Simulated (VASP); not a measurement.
## Al: single point with PBE

The system is Al.

```
Al
1.0
     2.85459    0.00000    0.00000
     0.00000    2.85459    0.00000
     1.42730    1.42730    2.02248
Al
1
Direct
  0.00000 0.00000 0.00000
```

* Program: VASP 6.6.1
* Task: single point
* Functional: PBE
* Potentials or basis: VASP PAW PBE potentials, release 64 (Al)
* Cutoff: 500 eV
* k mesh: 12 × 12 × 17
* Occupations: gaussian, width 0.1 eV
* Spin: no spin polarisation
* Dipole correction: no
* Further INCAR settings: ALGO = Normal; EDIFF = 1e-06; NBANDS = 8; ISYM = 0

```
Pressure               : 0.1 GPa
Band gap on the k mesh : zero (an odd number of electrons rules out a gap without spin polarisation)
```

Stress tensor (GPa, compression positive):
```
 0.40  0.18  0.32
 0.18  0.40  0.32
 0.32  0.32 -0.64
```

Levels at points of the mesh, in eV from the Fermi level:
```csv
k point,band 1,band 2,band 3,band 4,band 5,band 6
"(0.00, 0.00, 0.00)",-11.12,12.63,12.65,12.65,14.15,14.15
"(0.50, 0.00, 0.00)",-4.58,-4.36,11.42,11.47,11.47,11.51
"(0.00, 0.50, 0.00)",-4.58,-4.36,11.42,11.47,11.47,11.51
"(0.50, 0.50, 0.00)",-2.90,-1.57,5.27,5.60,5.62,9.09
```

Run time: 110 s on 1 thread of Intel(R) Xeon(R) Processor (Emerald Rapids), with other jobs on the host, peak memory 0.24 GiB.
